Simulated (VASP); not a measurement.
**MgZnS: single point with PBE**

Crystal: MgZnS.

```xyz
12
Lattice="5.0615 0.0000 0.0000 0.0000 5.0615 0.0000 0.0000 0.0000 8.1163" Properties=species:S:1:pos:R:3 pbc="T T T"
Mg    1.2605    3.7913    2.6957
Mg    3.8009    1.2702    2.6957
Mg    1.2702    1.2605    5.4206
Mg    3.7913    3.8009    5.4206
Zn    4.1274    3.4648    0.2743
Zn    0.9341    1.5967    0.2743
Zn    3.4648    0.9341    7.8420
Zn    1.5967    4.1274    7.8420
S     1.2716    1.2591    2.7593
S     3.7899    3.8023    2.7593
S     1.2591    3.7899    5.3570
S     3.8023    1.2716    5.3570
```

- Program: VASP 6.6.1
- Task: single point
- Functional: PBE
- Potentials or basis: VASP PAW PBE potentials, release 64 (Mg, Zn, S)
- Cutoff: 600 eV
- k mesh: 6 × 6 × 4
- Occupations: gaussian, width 0.1 eV
- Spin: no spin polarisation
- Dipole correction: no
- Further INCAR settings: ALGO = Normal; EDIFF = 1e-06; NBANDS = 52

```
Pressure               : 1.8 GPa
Largest force          : 0.013 eV/Å
Band gap on the k mesh : zero (bands 40 and 41 overlap by 0.75 eV)
```

Forces on the atoms (eV/Å):
```
Mg   0.000  0.000  0.001
Mg   0.000  0.000  0.001
Mg   0.000  0.000 -0.001
Mg   0.000  0.000 -0.001
Zn   0.000  0.000 -0.005
Zn   0.000  0.000 -0.005
Zn   0.000  0.000  0.005
Zn   0.000  0.000  0.005
S    0.002 -0.002  0.013
S   -0.002  0.002  0.013
S   -0.002 -0.002 -0.013
S    0.002  0.002 -0.013
```

Stress tensor (GPa, compression positive):
```
1.75 0.00 0.00
0.00 1.75 0.00
0.00 0.00 1.83
```

Levels at points of the mesh, in eV from the Fermi level:
```
           k point  band 37  band 38  band 39  band 40  band 41  band 42  band 43  band 44
(0.00, 0.00, 0.00)    -2.61    -2.05    -1.42    -1.42    -0.76     1.23     1.81     2.30
(0.50, 0.00, 0.00)    -2.71    -2.71    -0.40    -0.40     0.67     0.67     2.18     2.18
(0.50, 0.50, 0.00)    -2.35    -2.35    -2.11    -2.11     1.52     1.52     1.91     1.91
(0.00, 0.00, 0.50)    -2.12    -1.68    -0.83    -0.83    -0.34    -0.09     0.96     0.96
(0.50, 0.00, 0.50)    -2.42    -2.42    -0.41    -0.41     0.86     0.86     2.06     2.06
(0.50, 0.50, 0.50)    -2.69    -2.69    -2.69    -2.69     2.79     2.79     3.20     3.20
```

Run time: 10 min on 1 thread of Oxide Virtual Turin-like Processor, with other jobs on the host, peak memory 0.5 GiB.

Caveat: semilocal functionals underestimate gaps, and a narrow one can read as zero.
